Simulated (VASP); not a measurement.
# C in VASP: single point with PBEsol

Aim: the single point of C with PBEsol.

Everything below comes from runs of VASP 6.6.1. Logs are shortened: lines on timing, memory, paths and dates and some standing lists are left out, and cuts for length are marked.

**1. The cell of the first run**

The cell holds a sheet with vacuum, 2 atoms: a = 2.458 Å, b = 2.458 Å, c = 16.000 Å, α = 90.00°, β = 90.00°, γ = 120.00°.

**2. Single point, PBEsol**

Input file INCAR:

```
PREC = Accurate ; ENCUT = 520
EDIFF = 1E-6 ; ISMEAR = 0
SIGMA = 0.03 ; LREAL = False
LASPH = True ; NELM = 120
ALGO = Normal ; ISIF = 2
LWAVE = False ; LCHARG = False
LDIPOL = True ; IDIPOL = 3
DIPOL = 0.5 0.5 0.500 ; GGA = PS
NBANDS = 11 ; GGA_COMPAT = False
NELMDL = -8
```

Input file KPOINTS:

```
Automatic mesh
0
Gamma
  18 18 1
```

Input file POSCAR:

```
C
1.0
    2.4583702710      0.0000000000      0.0000000000
   -1.2291851355      2.1290111066      0.0000000000
    0.0000000000      0.0000000000     16.0000000000
C
2
Direct
    0.3333333333      0.6666666667      0.5000000000
    0.6666666667      0.3333333333      0.5000000000
```

Potentials or basis: VASP PAW PBE potentials, release 64 (C).

Launch:

```sh
$ cat potpaw_PBE.64/C/POTCAR > POTCAR
$ mpirun -np 1 vasp_std > vasp.out
```

OUTCAR:

```text
PREC = Accurate
   ENCUT = 520
   EDIFF = 1E-6
   ISMEAR = 0
   LREAL = False
   LASPH = True
   NELM = 120
   ISIF = 2
   GGA = PS
   NELMDL = -8

 ion  position               nearest neighbor table
   1  0.333  0.667  0.500-   2 1.42   2 1.42   2 1.42
   2  0.667  0.333  0.500-   1 1.42   1 1.42   1 1.42

  LATTYP: Found a hexagonal cell.
 ALAT       =     2.4583702710
 C/A-ratio  =     6.5083767847

  Lattice vectors:

 A1 = (   2.4583702710,   0.0000000000,   0.0000000000)
 A2 = (  -1.2291851355,   2.1290111066,   0.0000000000)
 A3 = (   0.0000000000,   0.0000000000,  16.0000000000)

Analysis of symmetry for initial positions (statically):
=====================================================================
 Subroutine PRICEL returns:
 Original cell was already a primitive cell.

 Routine SETGRP: Setting up the symmetry group for a
 hexagonal supercell.

 Subroutine GETGRP returns: Found 24 space group operations
 (whereof 24 operations were pure point group operations)
 out of a pool of 24 trial point group operations.

The static configuration has the point symmetry D_6h.

Analysis of symmetry for dynamics (positions and initial velocities):
=====================================================================
 Subroutine PRICEL returns:
 Original cell was already a primitive cell.

 Routine SETGRP: Setting up the symmetry group for a
 hexagonal supercell.

 Subroutine GETGRP returns: Found 24 space group operations
 (whereof 24 operations were pure point group operations)
 out of a pool of 24 trial point group operations.

The dynamic configuration has the point symmetry D_6h.

 Subroutine INISYM returns: Found 24 space group operations
 (whereof 24 operations are pure point group operations),
 and found     1 'primitive' translations

----------------------------------------------------------------------------------------

                                     Primitive cell

  volume of cell :      83.7424

  direct lattice vectors                    reciprocal lattice vectors
     2.458370271  0.000000000  0.000000000     0.406773549  0.234850818  0.000000000
    -1.229185136  2.129011107  0.000000000     0.000000000  0.469701636  0.000000000
     0.000000000  0.000000000 16.000000000     0.000000000  0.000000000  0.062500000

  length of vectors
     2.458370271  2.458370271 16.000000000     0.469701636  0.469701636  0.062500000

  position of ions in fractional coordinates (direct lattice)
     0.333333333  0.666666667  0.500000000
     0.666666667  0.333333333  0.500000000

  ion indices of the primitive-cell ions
   primitive index   ion index
                 1           1
                 2           2

----------------------------------------------------------------------------------------

 KPOINTS: Automatic mesh

Automatic generation of k-mesh.
 Grid dimensions read from file:
 generate k-points for:   18   18    1

 Generating k-lattice:

  Cartesian coordinates                     Fractional coordinates (reciprocal lattice)
     0.022598531  0.013047268  0.000000000     0.055555556  0.000000000  0.000000000
     0.000000000  0.026094535  0.000000000     0.000000000  0.055555556  0.000000000
     0.000000000  0.000000000  0.062500000     0.000000000  0.000000000  1.000000000

  Length of vectors
     0.026094535  0.026094535  0.062500000

  Shift w.r.t. Gamma in fractional coordinates (k-lattice)
     0.000000000  0.000000000  0.000000000

 Subroutine IBZKPT returns following result:
 ===========================================

 Found     37 irreducible k-points:

 Following reciprocal coordinates:
            Coordinates               Weight
  0.000000  0.000000  0.000000      1.000000
  0.055556  0.000000  0.000000      6.000000
  0.111111  0.000000  0.000000      6.000000
  0.166667 -0.000000  0.000000      6.000000
  0.222222 -0.000000  0.000000      6.000000
  0.277778 -0.000000  0.000000      6.000000
[... 16 lines left out ...]
  0.333333  0.111111  0.000000     12.000000
  0.388889  0.111111  0.000000     12.000000
 [... further k-points ...]
   k-points           NKPTS =     37   k-points in BZ     NKDIM =     37   number of bands    NBANDS=     11
   number of dos      NEDOS =    301   number of ions     NIONS =      2
   total plane-waves  NPLWV =  38880
   dimension x,y,z NGX =    18 NGY =   18 NGZ =  120
   dimension x,y,z NGXF=    36 NGYF=   36 NGZF=  240
   ions per type =               2
   NGX,Y,Z   is equivalent  to a cutoff of  12.17, 12.17, 12.47 a.u.
   NGXF,Y,Z  is equivalent  to a cutoff of  24.34, 24.34, 24.94 a.u.
 SYSTEM =  unknown system
   PREC   = accura    normal or accurate (medium, high low for compatibility)
   ISTART =      0    job   : 0-new  1-cont  2-samecut
   ICHARG =      2    charge: 1-file 2-atom 10-const
   ISPIN  =      1    spin polarized calculation?
   LNONCOLLINEAR =      F non collinear calculations
   LSORBIT =      F    spin-orbit coupling
   LASPH  =      T    aspherical Exc in radial PAW
   ENCUT  =  520.0 eV  38.22 Ry    6.18 a.u.   4.57  4.57 29.75*2*pi/ulx,y,z
   NELM   =    120;   NELMIN=  2; NELMDL= -8     # of ELM steps
   EDIFF  = 0.1E-05   stopping-criterion for ELM
   LREAL  =      F    real-space projection
   EDIFFG = 0.1E-04   stopping-criterion for IOM
   NSW    =      0    number of steps for IOM
   IBRION =     -1    ionic relax: 0-MD 1-quasi-New 2-CG
   NFREE  =      0    steps in history (QN), initial steepest desc. (CG)
   ISIF   =      2    stress and relaxation
   ISYM   =      2    0-nonsym 1-usesym 2-fastsym
   POTIM  = 0.5000    time-step for ionic-motion
   TEBEG  =    0.0;   TEEND  =   0.0 temperature during run
   PSTRESS=    0.0 pullay stress
   NELECT =       8.0000    total number of electrons
   NUPDOWN=      -1.0000    fix difference up-down
   EMIN   =  10.00;   EMAX   =-10.00  energy-range for DOS
   EFERMI =   0.00;   METHOD = LEGACY
   ISMEAR =     0;   SIGMA  =   0.03  broadening in eV -4-tet -1-fermi 0-gaus
   EFERMI_NEDOS =   21; number of points for ismear=-14 and -15
   IALGO  =     38    algorithm
   IMIX   =      4    mixing-type and parameters
     AMIX     =   0.40;   BMIX     =  1.00
     AMIX_MAG =   1.60;   BMIX_MAG =  1.00
  volume/ion in A,a.u.               =      41.87       282.56
  Fermi-wavevector in a.u.,A,eV,Ry     =   0.748382  1.414236  7.620283  0.560075
  Thomas-Fermi vector in A             =   1.844656
   LORBIT       =      0    0 simple, 1 ext, 2 COOP (PROOUT), +10 PAW based schemes
   GGA     = PS    functional components
   LHFCALC =     F    Hartree Fock is set to
   AEXX    =    0.0000 exact exchange contribution
   IVDW    =     0    specifies the selected vdW correction
   LEPSILON=     F    determine dielectric tensor
   LRPA    =     F    only Hartree local field effects (RPA)
 non-spin polarized calculation
 Gauss-broadening in eV      SIGMA  =   0.03
  energy-cutoff  :      520.00
  volume of cell :       83.74
 maximum number of plane-waves:      2298
   NGX =  9   NGY =  9   NGZ = 59

 number of electron       7.9999997 magnetization

 dipolmoment           0.000000      0.000000     -0.000000 electrons x Angstroem

 Free energy of the ion-electron system (eV)
  ---------------------------------------------------
  ext. energy  EPLUGINS =         0.00000000
  ---------------------------------------------------
  free energy    TOTEN  =       -19.28197248 eV

  energy without entropy =      -19.28176352  energy(sigma->0) =      -19.28186800

 E-fermi :  -2.4137     XC(G=0):  -2.6938

 val. band max:       -2.4137192284   @ k =   0.3333   0.3333   0.0000
 cond. band min:      -2.4137192235   @ k =   0.3333   0.3333   0.0000
 fundamental gap:      0.0000000049
 Fermi energy:        -2.4137192261

 k-point     1 :       0.0000    0.0000    0.0000
  band No.  band energies     occupation
      1     -21.9725      2.00000
      2     -10.1252      2.00000
      3      -5.4164      2.00000
      4      -5.4164      2.00000
      5       0.9536      0.00000
      6       1.8361      0.00000
      7       2.2399      0.00000
      8       3.9060      0.00000
      9       4.5187      0.00000
     10       5.9295      0.00000
     11       5.9295      0.00000

 k-point     2 :       0.0556    0.0000    0.0000
  band No.  band energies     occupation
      1     -21.8991      2.00000
      2     -10.0371      2.00000
      3      -5.7150      2.00000
      4      -5.5757      2.00000
      5       1.0530      0.00000
      6       1.9368      0.00000
      7       2.3415      0.00000
      8       4.0062      0.00000
      9       4.6173      0.00000
     10       5.9675      0.00000
     11       6.2493      0.00000

 k-point     3 :       0.1111    0.0000    0.0000
  band No.  band energies     occupation
      1     -21.6792      2.00000
      2      -9.7740      2.00000
      3      -6.5356      2.00000
      4      -5.9984      2.00000
      5       1.3514      0.00000
      6       2.2386      0.00000
      7       2.6464      0.00000
      8       4.3064      0.00000
      9       4.9126      0.00000
     10       6.0115      0.00000
     11       7.1495      0.00000
[... 267 lines left out ...]
 k-point    23 :       0.3333    0.1111    0.0000
  band No.  band energies     occupation
      1     -18.2524      2.00000
      2     -13.3341      2.00000
      3      -9.4462      2.00000
      4      -5.8840      2.00000
      5       0.9230      0.00000
      6       6.0670      0.00000
      7       6.4447      0.00000
      8       7.0048      0.00000
      9       7.5285      0.00000
     10       8.9919      0.00000
     11       9.7090      0.00000

 k-point    24 :       0.3889    0.1111    0.0000
  band No.  band energies     occupation
      1     -17.2474      2.00000
      2     -14.6401      2.00000
      3      -9.6719      2.00000
      4      -4.9731      2.00000
      5      -0.2816      0.00000
      6       6.2950      0.00000
      7       7.5664      0.00000
      8       8.4191      0.00000
      9       9.0461      0.00000
     10      10.2599      0.00000
     11      10.8466      0.00000

 [... further k-points ...]

------------------------ aborting loop because EDIFF is reached ----------------------------------------

 vacuum level on the upper side and lower side of the slab       (xc-potential included)        -0.187        -0.187

  FORCE on cell =-STRESS in cart. coord.  units (eV):
  Direction    XX          YY          ZZ          XY          YZ          ZX
  --------------------------------------------------------------------------------------
  -------------------------------------------------------------------------------------
  Total        0.1406689      0.1406689     -0.0103964     -0.0000000     -0.0000000      0.0000000
  in kB        2.6913087      2.6913087     -0.1989054     -0.0000000     -0.0000000      0.0000000
  external PRESSURE =       1.7279040 kB  Pullay stress =       0.0000000 kB

 VOLUME and BASIS-vectors are now :
 -----------------------------------------------------------------------------
  energy-cutoff  :      520.00
  volume of cell :       83.74
      direct lattice vectors                 reciprocal lattice vectors
     2.458370271  0.000000000  0.000000000     0.406773549  0.234850818  0.000000000
    -1.229185136  2.129011107  0.000000000     0.000000000  0.469701636  0.000000000
     0.000000000  0.000000000 16.000000000     0.000000000  0.000000000  0.062500000

 POSITION                                       TOTAL-FORCE (eV/Angst)
 -----------------------------------------------------------------------------------
     -0.00000      1.41934      8.00000         0.000000     -0.000000      0.000000
      1.22919      0.70967      8.00000        -0.000000      0.000000      0.000000
 -----------------------------------------------------------------------------------
    total drift:                               -0.000000     -0.000000     -0.000000

  FREE ENERGIE OF THE ION-ELECTRON SYSTEM (eV)
  ---------------------------------------------------
  free  energy   TOTEN  =       -19.2819724772 eV

  energy  without entropy=      -19.2817635181  energy(sigma->0) =      -19.28186800

 vacuum level on the upper side and lower side of the slab         1.794         1.794
```

It used 40 s of CPU time on 1 thread of Intel(R) Xeon(R) Processor (Emerald Rapids) (shared host).

What came out:

```yaml
Free_energy: -19.2820 eV
Band_gap_on_the_k_mesh: zero (filled and empty bands touch)
```

Caveat: the PAW data sets were made with another functional, which shifts forces and pressure a little.
